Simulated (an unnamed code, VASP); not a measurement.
One calculation of AlAs, two programs

```
Al As
1.0
     4.05633    0.00000    0.00000
     0.00000    5.73652    0.00000
     0.00000    0.00000    4.04295
Al As
2 2
Direct
  0.00000 0.00000 0.00000
  0.50000 0.50000 0.50000
  0.00000 0.25000 0.50000
  0.50000 0.75000 0.00000
```

Alike in both runs: task single point; functional PBE; k mesh 4 × 4 × 4; occupations gaussian, width 0.1 eV; no spin polarisation.

|  | VASP | unnamed code |
| --- | --- | --- |
| version | VASP 6.6.1 | unnamed code |
| potentials or method | VASP PAW PBE potentials, release 64 (Al, As), cutoff 500 eV | scalar-relativistic, plane waves, PAW |
| valence electrons in the cell | 16 | 36 |

|  | VASP | unnamed code | unnamed code less VASP |
| --- | --- | --- | --- |
| gap on the k mesh at the Fermi level (eV) | 1.48 | 1.49 | +0.009 |
| least direct gap on the mesh (eV) | 1.48 | 1.49 | +0.009 |
| pressure (GPa) | 0.2 | 0.0 | -0.17 |
| traceless stress, the component that is largest in VASP (GPa) | -0.59 | -0.59 | +0.002 |
| rms of the force components (eV/Å) | 0.013 | 0.013 | -0.0002 |

Atom by atom the forces differ by 0.000 eV/Å (rms over components). VASP's potentials hold 16 valence electrons a cell and the unnamed code's 36, so a difference there can come from the potentials and not from the codes.

Run times:

|  | VASP | unnamed code |
| --- | --- | --- |
| wall time | not given | 1.6 s |
| run on | 1 core | 4 threads |
| processor | Intel Xeon 8259CL | Intel Xeon Platinum 8259CL (Skylake/Cascade Lake) |
| launch command | `mpirun -np 1 vasp_std > vasp.out` | `dft run input.yaml --threads 4 --pin off --max-ram 10240MiB --backend cpu --events-out ev --progress --plain --runs-dir out` |

Each time is that of a single run on a shared host, so it is rough. A time includes anything else that the run computed. The unnamed code was a development build.
